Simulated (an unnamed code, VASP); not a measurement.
# Na in VASP and in the unnamed code

The input INCAR:

```
PREC = Accurate
ENCUT = 600
EDIFF = 1E-7
ISMEAR = 0
SIGMA = 0.1
LREAL = False
LASPH = True
NELM = 100
ALGO = Normal
ISIF = 3
LWAVE = False
LCHARG = False
GGA = CA
IBRION = 2
NSW = 100
EDIFFG = -0.005
```

The input KPOINTS:

```
regular mesh
0
Gamma
  14 14 14
```

Contents of POSCAR:

```
Na
1.0
   -2.0253089380      2.0253089380      2.0253089380
    2.0253089380     -2.0253089380      2.0253089380
    2.0253089380      2.0253089380     -2.0253089380
Na
1
Direct
    0.0000000000      0.0000000000      0.0000000000
```

Input for the unnamed code:

```yaml
crystal:
  lattice:
    - [-2.025308938, 2.025308938, 2.025308938]
    - [2.025308938, -2.025308938, 2.025308938]
    - [2.025308938, 2.025308938, -2.025308938]
  atoms:
    - { symbol: Na, position: [0.0, 0.0, 0.0] }
basis:
  ecutwfc: 420
kpoints:
  mp_grid: { grid: [14, 14, 14] }
hamiltonian:
  xc: lda
scf:
  occupations: { method: gaussian, width: 0.1 }
output:
  forces: true
  stress: true
  eigenvalues: true
relax:
  adjacent_minimum: "off"
  f_tol: 0.005
  max_steps: 80
  cell: { stress_tol: 0.05 }
```

Alike in both runs: task relaxation of cell and atoms; functional LDA; k mesh 14 × 14 × 14; occupations gaussian, width 0.1 eV; no spin polarisation.

```csv
,VASP,unnamed code
version,VASP 6.6.1,unnamed code
potentials or method,"VASP PAW LDA potentials, release 64 (Na_pv)","scalar-relativistic, plane waves, PAW"
plane-wave cutoff (eV),600,420
valence electrons in the cell,7,9
```

|  | VASP | unnamed code | unnamed code less VASP |
| --- | --- | --- | --- |
| gap on the k mesh at the Fermi level, each at its own relaxed structure (eV) | none | none | - |
| relaxed volume (Å³/atom) | 33.23 | 33.23 | 0.000 |
| relaxed length of the cell vector where the two differ most in proportion (Å) | 3.508 | 3.508 | 0.0000 |

LDA's correlation is that of Perdew and Zunger in VASP and of Perdew and Wang (1992) in the unnamed code. A gap of «none» marks a metal or a gap that the smearing closes. VASP's potentials hold 7 valence electrons a cell and the unnamed code's 9, so a difference there can come from the potentials and not from the codes.

Noted on VASP's run: the relaxation stopped at its first step, so nothing moved.

Time and hardware:

- unnamed code: 1.5 s of wall time on 4 threads of an Intel Xeon at 2.7 GHz, started by `dft run input.yaml --threads 4 --pin off --max-ram 8192MiB --backend cpu --events-out ev --progress --plain --runs-dir out`.

Each time is that of a single run on a shared host, so it is rough. The unnamed code's time covers its whole relaxation, of 2 steps. The unnamed code was a development build. These times show the scale of the cost.
